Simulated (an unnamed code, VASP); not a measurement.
## MgS3 in VASP and in the unnamed code

File INCAR:

```
SYSTEM = MgS3
ALGO     = Normal         ! electronic algorithm
EDIFF    = 1E-6           ! SCF threshold, eV
ENCUT    = 600            ! plane-wave cutoff, eV
GGA      = PE             ! functional
GGA_COMPAT= .False.      
ISIF     = 2              ! what is computed and relaxed
ISMEAR   = 0              ! smearing method
LASPH    = .True.         ! aspherical terms in the spheres
LCHARG   = .True.         ! write CHGCAR
LELF     = .True.         ! ELF
LREAL    = .False.        ! projectors in reciprocal space
LVHAR    = .True.       
LWAVE    = .False.        ! write WAVECAR
NBANDS   = 18             ! bands
NELM     = 120            ! most SCF steps
PREC     = Accurate       ! precision mode
SIGMA    = 0.1            ! smearing width, eV
```

KPOINTS

```
k-points
0
Gamma
  6 6 4
  0 0 0
```

Contents of POSCAR:

```
MgS3
1.0
    4.5071052800      0.0000000000      0.0000000000
   -2.2535526400      3.9032676700      0.0000000000
    0.0000000000      0.0000000000      5.2376581200
Mg S
1 3
Direct
    0.6666666700      0.3333333300      0.5192001100
    0.3333333300      0.6666666700      0.3056539500
    0.6666666700      0.3333333300      0.1513822900
    0.3333333300      0.6666666700      0.8901476500
```

Input for the unnamed code:

```yaml
crystal:
  lattice:
    - [4.50710528, 0.0, 0.0]
    - [-2.25355264, 3.90326767, 0.0]
    - [0.0, 0.0, 5.23765812]
  atoms:
    - { symbol: Mg, position: [0.66666667, 0.33333333, 0.51920011] }
    - { symbol: S, position: [0.33333333, 0.66666667, 0.30565395] }
    - { symbol: S, position: [0.66666667, 0.33333333, 0.15138229] }
    - { symbol: S, position: [0.33333333, 0.66666667, 0.89014765] }
basis:
  ecutwfc: 420
kpoints:
  mp_grid: { grid: [6, 6, 4] }
hamiltonian:
  xc: pbe
scf:
  occupations: { method: gaussian, width: 0.1 }
  lower_state_search: "off"
output:
  forces: true
  stress: true
  eigenvalues: true
```

Alike in both runs: task single point; functional PBE; k mesh 6 × 6 × 4; occupations gaussian, width 0.1 eV; no spin polarisation.

|  | VASP | unnamed code |
| --- | --- | --- |
| version | VASP 6.6.1 | unnamed code |
| potentials or method | VASP PAW PBE potentials, release 64 (Mg, S), cutoff 600 eV | scalar-relativistic, plane waves, PAW |
| valence electrons in the cell | 20 | 28 |

The unnamed code gave:

```
gap on the k mesh at the Fermi level (eV)                     : none
pressure (GPa)                                                : 7.8
traceless stress, the component that is largest in VASP (GPa) : 11.09
rms of the force components (eV/Å)                            : 3.254
```

Which values does VASP return?

gap on the k mesh at the Fermi level (eV): none; pressure (GPa): 7.8; traceless stress, the component that is largest in VASP (GPa): 11.04; rms of the force components (eV/Å): 3.289.

Atom by atom the forces differ by 0.058 eV/Å (rms over components). A gap of «none» marks a metal or a gap that the smearing closes. The functional is the same, so the differences come from potentials, cutoffs and numerics. VASP's potentials hold 20 valence electrons a cell and the unnamed code's 28, so a difference there can come from the potentials and not from the codes.

Run times:

- unnamed code: 3.2 s of wall time on 1 thread of an Intel Xeon Platinum 8488C (Sapphire Rapids), started by `dft run input.yaml --threads 1 --pin off --max-ram 2560MiB --backend cpu --events-out ev --progress --plain --runs-dir out`.

Each run was timed once on a shared host, so it is rough. A time includes anything else that the run computed. The unnamed code was a development build.
